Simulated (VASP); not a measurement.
BaO:

```xyz
2
Lattice="0.0000 2.7315 2.7315 2.7315 0.0000 2.7315 2.7315 2.7315 0.0000" Properties=species:S:1:pos:R:3 pbc="T T T"
Ba    0.0000    0.0000    0.0000
O     2.7315    2.7315    2.7315
```

Base run:

- Program: VASP 6.6.1
- Functional: LDA
- Potentials or basis: VASP PAW LDA potentials, release 64 (Ba_sv, O)
- Cutoff: 600 eV
- k mesh: 8 × 8 × 8
- Occupations: fermi-dirac, width 0.05 eV
- Spin: no spin polarisation

Its results: band gap on the k mesh 1.67 eV; pressure 0.7 GPa.

Problem. The run is repeated on the same cell with these changes: functional from LDA to r2SCAN; potentials or basis from VASP PAW LDA potentials, release 64 (Ba_sv, O) to VASP PAW PBE potentials, release 64 (Ba_sv, O); cutoff from 600 eV to 660 eV. What comes out?

Solution. Band gap on the k mesh 2.16 eV; pressure 5.7 GPa.

Caveats: spin-orbit coupling is left out, which moves the levels of the heavy elements; the cell stands under pressure (at least some runs); the PAW data sets were made with another functional, which shifts forces and pressure a little (at least some runs).

A k mesh can miss the band edges.

Wall times with 2 atoms in the input: LDA single point, 8 s; r2SCAN single point, 33 s. They ran on one MPI rank of Intel Xeon 6975P-C (Granite Rapids). Launch command: `mpirun -np 1 vasp_std > vasp.out`. This isn't a like-for-like benchmark. The hosts were shared with other jobs.
